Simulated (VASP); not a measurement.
# ReS (Fm-3m) in VASP: single point with PBE

Aim: the single point of ReS with PBE.

Everything below comes from runs of VASP 6.6.1. Logs are shortened: lines on timing, memory, paths and dates and some standing lists are left out, and cuts for length are marked.

## (1) The cell of the first run

Symmetry: Fm-3m, No. 225, cubic system. Conventional cell: a = 4.941 Å, b = 4.941 Å, c = 4.941 Å, α = 90.00°, β = 90.00°, γ = 90.00°. Within 3.3 Å of Re (site symmetry m-3m) lie 6 S at 2.47 Å. Within 3.3 Å of S (site symmetry m-3m) lie 6 Re at 2.47 Å.

## (2) Single point, PBE, collinear spin

Contents of INCAR:

```
SYSTEM = ReS
  PREC = Accurate
  ENCUT = 560
  EDIFF = 1E-6
  ISMEAR = 0
  SIGMA = 0.1
  LREAL = .FALSE.
  LASPH = .TRUE.
  NELM = 200
  ALGO = Normal
  ISIF = 2
  LWAVE = .FALSE.
  LCHARG = .FALSE.
  ISPIN = 2
  MAGMOM = 0.92 0
  LORBIT = 11
  LMAXMIX = 4
  GGA = PE
  NBANDS = 22
  GGA_COMPAT = .FALSE.
```

Contents of KPOINTS:

```
regular mesh
0
G
  20 20 20
  0 0 0
```

Contents of POSCAR:

```
ReS
1.0
    0.0000000000      2.4704078387      2.4704078387
    2.4704078387      0.0000000000      2.4704078387
    2.4704078387      2.4704078387      0.0000000000
Re S
1 1
Direct
    0.0000000000      0.0000000000      0.0000000000
    0.5000000000      0.5000000000      0.5000000000
```

Potentials or basis: VASP PAW PBE potentials, release 64 (Re_sv_GW, S).

Command:

```bash
cat potpaw_PBE.64/Re_sv_GW/POTCAR potpaw_PBE.64/S/POTCAR > POTCAR
mpirun -np 1 vasp_std > vasp.out
```

OUTCAR:

```text
SYSTEM = ReS
   PREC = Accurate
   ENCUT = 560
   EDIFF = 1E-6
   ISMEAR = 0
   LREAL = .FALSE.
   LASPH = .TRUE.
   NELM = 200
   ISIF = 2
   ISPIN = 2
   LORBIT = 11
   GGA = PE

 ion  position               nearest neighbor table
   1  0.000  0.000  0.000-   2 2.47   2 2.47   2 2.47   2 2.47   2 2.47   2 2.47
   2  0.500  0.500  0.500-   1 2.47   1 2.47   1 2.47   1 2.47   1 2.47   1 2.47

  LATTYP: Found a face centered cubic cell.
 ALAT       =     4.9408156774

  Lattice vectors:

 A1 = (   0.0000000000,   2.4704078387,   2.4704078387)
 A2 = (   2.4704078387,   0.0000000000,   2.4704078387)
 A3 = (   2.4704078387,   2.4704078387,   0.0000000000)

Analysis of symmetry for initial positions (statically):
=====================================================================
 Subroutine PRICEL returns:
 Original cell was already a primitive cell.

 Routine SETGRP: Setting up the symmetry group for a
 face centered cubic supercell.

 Subroutine GETGRP returns: Found 48 space group operations
 (whereof 48 operations were pure point group operations)
 out of a pool of 48 trial point group operations.

The static configuration has the point symmetry O_h .

Analysis of symmetry for dynamics (positions and initial velocities):
=====================================================================
 Subroutine PRICEL returns:
 Original cell was already a primitive cell.

 Routine SETGRP: Setting up the symmetry group for a
 face centered cubic supercell.

 Subroutine GETGRP returns: Found 48 space group operations
 (whereof 48 operations were pure point group operations)
 out of a pool of 48 trial point group operations.

The dynamic configuration has the point symmetry O_h .

Analysis of structural, dynamic, and magnetic symmetry:
=====================================================================
 Subroutine PRICEL returns:
 Original cell was already a primitive cell.

 Routine SETGRP: Setting up the symmetry group for a
 face centered cubic supercell.

 Subroutine GETGRP returns: Found 48 space group operations
 (whereof 48 operations were pure point group operations)
 out of a pool of 48 trial point group operations.

The overall configuration has the point symmetry O_h .

 Subroutine INISYM returns: Found 48 space group operations
 (whereof 48 operations are pure point group operations),
 and found     1 'primitive' translations

----------------------------------------------------------------------------------------

                                     Primitive cell

  volume of cell :      30.1534

  direct lattice vectors                    reciprocal lattice vectors
     0.000000000  2.470407839  2.470407839    -0.202395731  0.202395731  0.202395731
     2.470407839  0.000000000  2.470407839     0.202395731 -0.202395731  0.202395731
     2.470407839  2.470407839  0.000000000     0.202395731  0.202395731 -0.202395731

  length of vectors
     3.493684270  3.493684270  3.493684270     0.350559689  0.350559689  0.350559689

  position of ions in fractional coordinates (direct lattice)
     0.000000000  0.000000000  0.000000000
     0.500000000  0.500000000  0.500000000

  ion indices of the primitive-cell ions
   primitive index   ion index
                 1           1
                 2           2

----------------------------------------------------------------------------------------

 KPOINTS: regular mesh

Automatic generation of k-mesh.
 Grid dimensions read from file:
 generate k-points for:   20   20   20

 Generating k-lattice:

  Cartesian coordinates                     Fractional coordinates (reciprocal lattice)
    -0.010119787  0.010119787  0.010119787     0.050000000  0.000000000  0.000000000
     0.010119787 -0.010119787  0.010119787     0.000000000  0.050000000  0.000000000
     0.010119787  0.010119787 -0.010119787     0.000000000  0.000000000  0.050000000

  Length of vectors
     0.017527984  0.017527984  0.017527984

  Shift w.r.t. Gamma in fractional coordinates (k-lattice)
     0.000000000  0.000000000  0.000000000

 Subroutine IBZKPT returns following result:
 ===========================================

 Found    256 irreducible k-points:

 Following reciprocal coordinates:
            Coordinates               Weight
  0.000000  0.000000  0.000000      1.000000
  0.050000  0.000000  0.000000      8.000000
  0.100000  0.000000  0.000000      8.000000
  0.150000  0.000000  0.000000      8.000000
  0.200000  0.000000  0.000000      8.000000
  0.250000  0.000000  0.000000      8.000000
[... 16 lines left out ...]
 -0.400000  0.050000  0.000000     24.000000
 -0.350000  0.050000  0.000000     24.000000
 [... further k-points ...]
   k-points           NKPTS =    256   k-points in BZ     NKDIM =    256   number of bands    NBANDS=     22
   number of dos      NEDOS =    301   number of ions     NIONS =      2
   total plane-waves  NPLWV =  21952
   dimension x,y,z NGX =    28 NGY =   28 NGZ =   28
   dimension x,y,z NGXF=    56 NGYF=   56 NGZF=   56
   ions per type =               1   1
   NGX,Y,Z   is equivalent  to a cutoff of  13.32, 13.32, 13.32 a.u.
   NGXF,Y,Z  is equivalent  to a cutoff of  26.65, 26.65, 26.65 a.u.
 SYSTEM =  ReS
   PREC   = accura    normal or accurate (medium, high low for compatibility)
   ISTART =      0    job   : 0-new  1-cont  2-samecut
   ICHARG =      2    charge: 1-file 2-atom 10-const
   ISPIN  =      2    spin polarized calculation?
   LNONCOLLINEAR =      F non collinear calculations
   LSORBIT =      F    spin-orbit coupling
   LASPH  =      T    aspherical Exc in radial PAW
   ENCUT  =  560.0 eV  41.16 Ry    6.42 a.u.   6.74  6.74  6.74*2*pi/ulx,y,z
   NELM   =    200;   NELMIN=  2; NELMDL= -5     # of ELM steps
   EDIFF  = 0.1E-05   stopping-criterion for ELM
   LREAL  =      F    real-space projection
   EDIFFG = 0.1E-04   stopping-criterion for IOM
   NSW    =      0    number of steps for IOM
   IBRION =     -1    ionic relax: 0-MD 1-quasi-New 2-CG
   NFREE  =      0    steps in history (QN), initial steepest desc. (CG)
   ISIF   =      2    stress and relaxation
   ISYM   =      2    0-nonsym 1-usesym 2-fastsym
   POTIM  = 0.5000    time-step for ionic-motion
   TEBEG  =    0.0;   TEEND  =   0.0 temperature during run
   PSTRESS=    0.0 pullay stress
   NELECT =      21.0000    total number of electrons
   NUPDOWN=      -1.0000    fix difference up-down
   EMIN   =  10.00;   EMAX   =-10.00  energy-range for DOS
   EFERMI =   0.00;   METHOD = LEGACY
   ISMEAR =     0;   SIGMA  =   0.10  broadening in eV -4-tet -1-fermi 0-gaus
   EFERMI_NEDOS =   21; number of points for ismear=-14 and -15
   IALGO  =     38    algorithm
   IMIX   =      4    mixing-type and parameters
     AMIX     =   0.40;   BMIX     =  1.00
     AMIX_MAG =   1.60;   BMIX_MAG =  1.00
  volume/ion in A,a.u.               =      15.08       101.74
  Fermi-wavevector in a.u.,A,eV,Ry     =   1.451118  2.742215 28.650363  2.105742
  Thomas-Fermi vector in A             =   2.568652
   LORBIT       =     11    0 simple, 1 ext, 2 COOP (PROOUT), +10 PAW based schemes
   GGA     = PE    functional components
   LHFCALC =     F    Hartree Fock is set to
   AEXX    =    0.0000 exact exchange contribution
   IVDW    =     0    specifies the selected vdW correction
   LEPSILON=     F    determine dielectric tensor
   LRPA    =     F    only Hartree local field effects (RPA)
 spin polarized calculation
 Gauss-broadening in eV      SIGMA  =   0.10
  energy-cutoff  :      560.00
  volume of cell :       30.15
 maximum number of plane-waves:       934
   NGX = 13   NGY = 13   NGZ = 13

 number of electron      20.9999997 magnetization       1.1055546

 Free energy of the ion-electron system (eV)
  ---------------------------------------------------
  ext. energy  EPLUGINS =         0.00000000
  ---------------------------------------------------
  free energy    TOTEN  =       -16.15304120 eV

  energy without entropy =      -16.13992578  energy(sigma->0) =      -16.14648349

 E-fermi :  11.5088     XC(G=0): -12.6059

 val. band max:       11.5084066354   @ k =   0.4500   0.1500   0.0500
 cond. band min:      11.5118694605   @ k =  -0.4500   0.4500   0.0500
 fundamental gap:      0.0034628251
 Fermi energy:        11.5087915467

 spin component 1

 k-point     1 :       0.0000    0.0000    0.0000
  band No.  band energies     occupation
      1     -68.9687      1.00000
      2     -30.9009      1.00000
      3     -30.9009      1.00000
      4     -30.9009      1.00000
      5      -5.4240      1.00000
      6       8.4244      1.00000
[... 14 lines left out ...]
     21      28.1849      0.00000
     22      29.4117      0.00000
[... 552 lines left out ...]
  band No.  band energies     occupation
      1     -68.9656      1.00000
      2     -31.0000      1.00000
      3     -30.9168      1.00000
      4     -30.9129      1.00000
      5      -3.6770      1.00000
      6       2.8661      1.00000
[... 14 lines left out ...]
     21      30.8176      0.00000
     22      32.2484      0.00000

 [... further k-points ...]

 spin component 2

 k-point     1 :       0.0000    0.0000    0.0000
  band No.  band energies     occupation
      1     -68.5182      1.00000
      2     -30.3072      1.00000
      3     -30.3072      1.00000
      4     -30.3072      1.00000
      5      -5.3236      1.00000
      6       8.4751      1.00000
[... 14 lines left out ...]
     21      28.7022      0.00000
     22      29.5936      0.00000
[... 552 lines left out ...]
  band No.  band energies     occupation
      1     -68.5150      1.00000
      2     -30.4074      1.00000
      3     -30.3230      1.00000
      4     -30.3191      1.00000
      5      -3.6151      1.00000
      6       3.0902      1.00000
[... 14 lines left out ...]
     21      30.9562      0.00000
     22      32.5399      0.00000

 [... further k-points ...]

------------------------ aborting loop because EDIFF is reached ----------------------------------------

  FORCE on cell =-STRESS in cart. coord.  units (eV):
  Direction    XX          YY          ZZ          XY          YZ          ZX
  --------------------------------------------------------------------------------------
  -------------------------------------------------------------------------------------
  Total       -0.1112714     -0.1112714     -0.1112714      0.0000000     -0.0000000      0.0000000
  in kB       -5.9123251     -5.9123251     -5.9123251      0.0000000     -0.0000000      0.0000000
  external PRESSURE =      -5.9123251 kB  Pullay stress =       0.0000000 kB

 VOLUME and BASIS-vectors are now :
 -----------------------------------------------------------------------------
  energy-cutoff  :      560.00
  volume of cell :       30.15
      direct lattice vectors                 reciprocal lattice vectors
     0.000000000  2.470407839  2.470407839    -0.202395731  0.202395731  0.202395731
     2.470407839  0.000000000  2.470407839     0.202395731 -0.202395731  0.202395731
     2.470407839  2.470407839  0.000000000     0.202395731  0.202395731 -0.202395731

 POSITION                                       TOTAL-FORCE (eV/Angst)
 -----------------------------------------------------------------------------------
      0.00000      0.00000      0.00000         0.000000      0.000000      0.000000
      2.47041      2.47041      2.47041         0.000000      0.000000      0.000000
 -----------------------------------------------------------------------------------
    total drift:                               -0.000000      0.000000      0.000000

  FREE ENERGIE OF THE ION-ELECTRON SYSTEM (eV)
  ---------------------------------------------------
  free  energy   TOTEN  =       -16.1530411959 eV

  energy  without entropy=      -16.1399257790  energy(sigma->0) =      -16.14648349

 total charge

# of ion       s       p       d       f       tot
--------------------------------------------------
    1        3.276   6.003   4.271   0.062  13.612
    2        1.305   2.349   0.000   0.000   3.655
--------------------------------------------------
tot          4.581   8.352   4.271   0.062  17.266

 magnetization (x)

# of ion       s       p       d       f       tot
--------------------------------------------------
    1        0.109   0.003   0.872   0.002   0.986
    2        0.003   0.004   0.000   0.000   0.008
--------------------------------------------------
tot          0.112   0.008   0.872   0.002   0.994
```

It took 6.9 min on 1 thread of Intel Xeon Platinum 8259CL at 2.50GHz (Skylake/Cascade Lake), shared host; peak memory 0.41 GiB.

What came out:

- Free energy: -16.1530 eV
- Pressure: -0.6 GPa
- Net moment: 1.11 μB per cell
- Site moments: Re +0.99; S +0.01 μB
- Valence electrons inside the program's atomic spheres: Re 13.61; S 3.65

Levels at points of the mesh, in eV from the Fermi level:
Spin up:
```csv
k point,band 7,band 8,band 9,band 10,band 11,band 12,band 13,band 14,band 15,band 16
"(0.00, 0.00, 0.00)",-3.08,-3.08,-3.08,-3.08,-3.08,-2.60,-2.60,2.22,8.78,12.81
"(0.50, 0.00, 0.00)",-6.78,-6.78,-0.63,-0.63,-0.07,2.30,5.04,5.04,5.89,5.89
"(0.50, 0.50, 0.00)",-4.92,-4.60,-4.60,-1.53,0.10,0.10,0.17,2.24,10.53,11.01
```
Spin down:
```tsv
k point	band 7	band 8	band 9	band 10	band 11	band 12	band 13	band 14
(0.00, 0.00, 0.00)	-3.03	-3.03	-2.41	-2.41	-2.41	-2.13	-2.13	2.53
(0.50, 0.00, 0.00)	-6.54	-6.54	0.17	0.17	0.68	2.47	5.39	5.39
(0.50, 0.50, 0.00)	-4.53	-4.53	-4.36	-1.04	0.65	0.97	0.97	2.70
```

Caveat: spin-orbit coupling is left out, which moves the levels of the heavy elements.
